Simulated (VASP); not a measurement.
# ZnF2 (P4_2/mnm) in VASP: further runs, part 2 of 2

VASP 6.6.1. Earlier steps stand in the parts before.

### 5 Single point, r2SCAN (10.49 Å³/atom)

This run uses another cell than the first one, of 10.49 Å³/atom.

The input, POSCAR:

```
ZnF2
1.0
    4.5257328840      0.0000000000      0.0000000000
    0.0000000000      4.5257328840      0.0000000000
    0.0000000000      0.0000000000      3.0730039446
Zn F
2 4
Direct
    0.0000000000      0.0000000000      0.0000000000
    0.5000000000      0.5000000000      0.5000000000
    0.3021751283      0.3021751283      0.0000000000
    0.1978248717      0.8021751283      0.5000000000
    0.6978248717      0.6978248717      0.0000000000
    0.8021751283      0.1978248717      0.5000000000
```

The input, INCAR.step1:

```
SYSTEM = ZnF2
ALGO     = Normal         ! electronic algorithm
EDIFF    = 1E-5           ! SCF threshold, eV
ENCUT    = 660            ! plane-wave cutoff, eV
GGA      = PE             ! functional
GGA_COMPAT= .False.      
ISMEAR   = 0              ! smearing method
LASPH    = .True.         ! aspherical terms in the spheres
LCHARG   = .False.        ! write CHGCAR
LREAL    = .False.        ! projectors in reciprocal space
LWAVE    = .True.         ! write WAVECAR
NBANDS   = 35             ! bands
NELM     = 120            ! most SCF steps
PREC     = Accurate       ! precision mode
SIGMA    = 0.02           ! smearing width, eV
```

The input, INCAR.step2:

```
SYSTEM = ZnF2
ALGO     = Normal         ! electronic algorithm
EDIFF    = 1E-6           ! SCF threshold, eV
ENCUT    = 660            ! plane-wave cutoff, eV
GGA_COMPAT= .False.      
ISIF     = 2              ! what is computed and relaxed
ISMEAR   = 0              ! smearing method
ISTART   = 1            
LASPH    = .True.         ! aspherical terms in the spheres
LCHARG   = .False.        ! write CHGCAR
LMIXTAU  = .True.       
LREAL    = .False.        ! projectors in reciprocal space
LWAVE    = .False.        ! write WAVECAR
METAGGA  = R2SCAN         ! meta-GGA
NBANDS   = 35             ! bands
NELM     = 120            ! most SCF steps
PREC     = Accurate       ! precision mode
SIGMA    = 0.02           ! smearing width, eV
```

The input, KPOINTS:

```
k-points
0
Gamma
  6 6 8
  0 0 0
```

Run with:

```sh
$ cat potpaw_PBE.64/Zn/POTCAR potpaw_PBE.64/F/POTCAR > POTCAR
$ cp INCAR.step1 INCAR
$ mpirun -np 1 vasp_std > vasp.out
$ cp INCAR.step2 INCAR
$ mpirun -np 1 vasp_std > vasp.out
```

Run time: 9.2 min. Hardware: 1 thread of Oxide Virtual Turin-like, shared host; peak memory 0.26 GiB.

It converged, with:

```
Free energy            : -45.4029 eV
Pressure               : 14.7 GPa
Largest force          : 0.006 eV/Å
Band gap on the k mesh : 4.32 eV
```

Forces on the atoms (eV/Å):
```
Zn   0.000  0.000  0.000
Zn   0.000  0.000  0.000
F   -0.004 -0.004  0.000
F    0.004 -0.004  0.000
F    0.004  0.004  0.000
F   -0.004  0.004  0.000
```

Stress tensor (GPa, compression positive):
```
14.51  0.00  0.00
 0.00 14.51  0.00
 0.00  0.00 15.02
```

Levels at points of the mesh, in eV from the valence-band top:
```csv
k point,band 24,band 25,band 26,band 27,band 28,band 29
"(0.00, 0.00, 0.00)",-0.58,-0.58,0.00,4.32,10.35,10.35
"(0.50, 0.00, 0.00)",-0.79,-0.71,-0.71,7.11,7.11,11.36
"(0.50, 0.50, 0.00)",-1.59,-0.60,-0.60,8.29,8.29,9.92
"(0.00, 0.00, 0.50)",-1.55,-1.39,-1.39,9.46,9.46,13.25
"(0.50, 0.00, 0.50)",-1.79,-0.16,-0.16,10.21,10.21,11.30
"(0.50, 0.50, 0.50)",-1.54,-0.89,-0.89,9.47,9.47,12.20
```

Caveat: the cell stands under pressure; the PAW data sets were made with another functional, which shifts forces and pressure a little. A k mesh can miss the band edges.

### 6 Single point, r2SCAN (10.84 Å³/atom)

The input, POSCAR:

```
ZnF2
1.0
    4.5866666296      0.0000000000      0.0000000000
    0.0000000000      4.5866666296      0.0000000000
    0.0000000000      0.0000000000      3.0905307061
Zn F
2 4
Direct
    0.0000000000      0.0000000000      0.0000000000
    0.5000000000      0.5000000000      0.5000000000
    0.3021420066      0.3021420066      0.0000000000
    0.1978579934      0.8021420066      0.5000000000
    0.6978579934      0.6978579934      0.0000000000
    0.8021420066      0.1978579934      0.5000000000
```

The input, INCAR.step1:

```
PREC = Accurate
ENCUT = 660
ISMEAR = 0
SIGMA = 0.02
LREAL = F
LASPH = T
NELM = 120
NBANDS = 35
GGA = PE
ALGO = Normal
EDIFF = 1E-5
LWAVE = T
LCHARG = F
GGA_COMPAT = F
```

The input, INCAR.step2:

```
PREC = Accurate
ENCUT = 660
EDIFF = 1E-6
ISMEAR = 0
SIGMA = 0.02
LREAL = F
LASPH = T
NELM = 120
ALGO = Normal
ISIF = 2
LWAVE = F
LCHARG = F
METAGGA = R2SCAN
LMIXTAU = T
NBANDS = 35
ISTART = 1
GGA_COMPAT = F
```

The input, KPOINTS:

```
regular mesh
0
Gamma
  6 6 8
```

Potentials or basis: VASP PAW PBE potentials, release 64 (Zn, F).

Run with:

```sh
$ cat potpaw_PBE.64/Zn/POTCAR potpaw_PBE.64/F/POTCAR > POTCAR
$ cp INCAR.step1 INCAR
$ mpirun -np 1 vasp_std > vasp.out
$ cp INCAR.step2 INCAR
$ mpirun -np 1 vasp_std > vasp.out
```

Wall time 9.9 min (1 thread of Oxide Virtual Turin-like, shared host); peak memory 0.26 GiB.

The run converged. Its results:

```
Free energy            : -45.5610 eV
Pressure               : 9.0 GPa
Band gap on the k mesh : 4.27 eV
```

Forces on the atoms (eV/Å):
```
Zn   0.000  0.000  0.000
Zn   0.000  0.000  0.000
F    0.002  0.002  0.000
F   -0.002  0.002  0.000
F   -0.002 -0.002  0.000
F    0.002 -0.002  0.000
```

Stress tensor (GPa, compression positive):
```
8.83 0.00 0.00
0.00 8.83 0.00
0.00 0.00 9.36
```

Levels at points of the mesh, in eV from the valence-band top:
```csv
k point,band 24,band 25,band 26,band 27,band 28,band 29
"(0.00, 0.00, 0.00)",-0.52,-0.52,0.00,4.27,10.38,10.38
"(0.50, 0.00, 0.00)",-0.76,-0.64,-0.64,7.01,7.01,11.36
"(0.50, 0.50, 0.00)",-1.57,-0.54,-0.54,8.13,8.13,9.90
"(0.00, 0.00, 0.50)",-1.45,-1.35,-1.35,9.33,9.33,13.08
"(0.50, 0.00, 0.50)",-1.67,-0.14,-0.14,10.02,10.02,11.25
"(0.50, 0.50, 0.50)",-1.45,-0.86,-0.86,9.30,9.30,12.22
```

Caveat: the cell stands under pressure; the PAW data sets were made with another functional, which shifts forces and pressure a little.

### 7 The runs side by side

| task | cell | gap on the mesh (eV) | pressure (GPa) | largest force (eV/Å) |
| --- | --- | --- | --- | --- |
| relaxation of shape and atoms at fixed volume | relaxed from a = 4.597, b = 4.597, c = 3.077 Å, 6 atoms, atomic positions A | 4.27 | 8.9 | - |
| relaxation of shape and atoms at fixed volume | relaxed from a = 4.475, b = 4.475, c = 3.039 Å, 6 atoms, atomic positions B | 4.36 | 21.3 | - |
| single point | a = 4.465, b = 4.465, c = 3.053 Å, 6 atoms, atomic positions B | 4.36 | 21.4 | 0.01 |
| single point | a = 4.526, b = 4.526, c = 3.073 Å, 6 atoms, atomic positions B | 4.32 | 14.7 | 0.01 |
| single point | a = 4.587, b = 4.587, c = 3.091 Å, 6 atoms, atomic positions B | 4.27 | 9.0 | - |

Alike in all rows: level r2SCAN; potentials or basis VASP PAW PBE potentials, release 64 (Zn, F); no spin polarisation; k mesh 6 × 6 × 8; cutoff (eV) 660; smearing gaussian 0.02 eV.

Caveats: the PAW data sets were made with another functional, which shifts forces and pressure a little; the cell stands under pressure (at least some runs).

Total energies depend on the potentials used, so only differences within one code and one set of settings carry meaning.
